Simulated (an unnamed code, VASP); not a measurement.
# Two plane-wave programs on SiC

Contents of INCAR:

```
SYSTEM = SiC
ALGO     = Normal         ! electronic algorithm
EDIFF    = 1E-6           ! SCF threshold, eV
ENCUT    = 520            ! plane-wave cutoff, eV
ISIF     = 2              ! what is computed and relaxed
ISMEAR   = 0              ! smearing method
LASPH    = .True.         ! aspherical terms in the spheres
LCHARG   = .False.        ! write CHGCAR
LREAL    = .False.        ! projectors in reciprocal space
LWAVE    = .False.        ! write WAVECAR
NBANDS   = 16             ! bands
NELM     = 100            ! most SCF steps
PREC     = Accurate       ! precision mode
SIGMA    = 0.05           ! smearing width, eV
```

Contents of KPOINTS:

```
k-points
0
Gamma
  12 12 6
  0 0 0
```

Contents of POSCAR:

```
SiC
1.0
    3.0561890961      0.0000000000      0.0000000000
   -1.5280945481      2.6467373960      0.0000000000
    0.0000000000      0.0000000000      5.0161734257
Si C
2 2
Direct
    0.3333333333      0.6666666667      0.0046041256
    0.6666666667      0.3333333333      0.5046041256
    0.3333333333      0.6666666667      0.3654442382
    0.6666666667      0.3333333333      0.8654442382
```

Input for the unnamed code:

```yaml
crystal:
  lattice:
    - [3.0561890961, 0.0, 0.0]
    - [-1.5280945481, 2.646737396, 0.0]
    - [0.0, 0.0, 5.0161734257]
  atoms:
    - { symbol: Si, position: [0.3333333333, 0.6666666667, 0.0046041256] }
    - { symbol: Si, position: [0.6666666667, 0.3333333333, 0.5046041256] }
    - { symbol: C, position: [0.3333333333, 0.6666666667, 0.3654442382] }
    - { symbol: C, position: [0.6666666667, 0.3333333333, 0.8654442382] }
basis:
  ecutwfc: 520.0
kpoints:
  mp_grid: { grid: [12, 12, 6] }
hamiltonian:
  xc: lda
  pseudopotentials: { kind: paw, paw: { folder: soft_1 } }
scf:
  occupations: { method: gaussian, width: 0.05 }
output:
  forces: true
  stress: true
  eigenvalues: true
```

Alike in both runs: task single point; functional LDA; k mesh 12 × 12 × 6; occupations gaussian, width 0.05 eV; no spin polarisation.

|  | VASP | unnamed code |
| --- | --- | --- |
| version | VASP 6.6.1 | unnamed code |
| potentials or method | VASP PAW LDA potentials, release 64 (Si, C), cutoff 520 eV | scalar-relativistic, plane waves, PAW |
| valence electrons in the cell | 16 | 16 |

The unnamed code gave:

```
gap on the k mesh at the Fermi level (eV)                     : 1.61
least direct gap on the mesh (eV)                             : 3.75
pressure (GPa)                                                : 0.6
traceless stress, the component that is largest in VASP (GPa) : 7.19
rms of the force components (eV/Å)                            : 0.936
```

Q: Estimate VASP's values.

A: gap on the k mesh at the Fermi level (eV): 1.59; least direct gap on the mesh (eV): 3.74; pressure (GPa): 1.0; traceless stress, the component that is largest in VASP (GPa): 7.23; rms of the force components (eV/Å): 0.936.

LDA's correlation is that of Perdew and Zunger in VASP and of Perdew and Wang (1992) in the unnamed code. Atom by atom the forces differ by 0.000 eV/Å (rms over components).

Cost of the runs:

|  | unnamed code | VASP |
| --- | --- | --- |
| wall time | 9.8 s | not given |
| run on | 1 thread | 1 core |
| processor | Arm Neoverse N1 | Intel Xeon 6975P-C (Granite Rapids) |
| launch command | `dft run input.yaml --threads 1 --pin off --max-ram 2048MiB --backend cpu --events-out ev --progress --plain --runs-dir out` | `mpirun -np 1 vasp_std > vasp.out` |

Each run was timed once on a shared host, so it is rough. A time includes anything else that the run computed. The unnamed code was a development build.
